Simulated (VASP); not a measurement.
Here is a VASP 6.6.1 calculation.

The input INCAR:

```
SYSTEM = DyBe
ALGO = Normal
EDIFF = 1E-6
ENCUT = 600
GGA = PE
GGA_COMPAT = .FALSE.
ISIF = 2
ISMEAR = 0
LASPH = .TRUE.
LCHARG = .TRUE.
LELF = .TRUE.
LMAXMIX = 6
LREAL = .FALSE.
LVHAR = .TRUE.
LWAVE = .FALSE.
NBANDS = 18
NELM = 200
PREC = Accurate
SIGMA = 0.2
```

The input KPOINTS:

```
k-points
0
G
  7 7 4
  0 0 0
```

File POSCAR:

```
DyBe
1.0
    2.9270355183      0.0000000000      0.0000000000
    0.0000000000      2.9270355183      0.0000000000
    0.0000000000      0.0000000000      5.6390676121
Dy Be
1 1
Direct
    0.0000000000      0.0000000000      0.2580245220
    0.0000000000      0.0000000000      0.7580742680
```

Potentials or basis: VASP PAW PBE potentials, release 64 (Dy, Be).

Launch:

```sh
$ cat potpaw_PBE.64/Dy/POTCAR potpaw_PBE.64/Be/POTCAR > POTCAR
$ mpirun -np 1 vasp_std > vasp.out
```

Question: What does it give for the pressure?

Answer: -3.4 GPa.

Question: Predict the band gap on the k mesh.

Answer: Zero (bands 11 and 12 overlap by 0.11 eV).

Stress tensor (GPa, compression positive):
```
-5.25  0.00  0.00
 0.00 -5.25  0.00
 0.00  0.00  0.23
```

Caveat: the stress differs along the axes, from -5 to 0 GPa; spin-orbit coupling is left out, which moves the levels of the heavy elements; semilocal functionals describe open f shells poorly, which spoils levels, moments and volumes. Spin polarisation is off, so any magnetic state and its effect on volume and gap are missing.

The PBE single point behind this (2 atoms in its input) took 37 s of wall time on one MPI rank of Intel Xeon 8481C. The host was shared, so the time is rough.
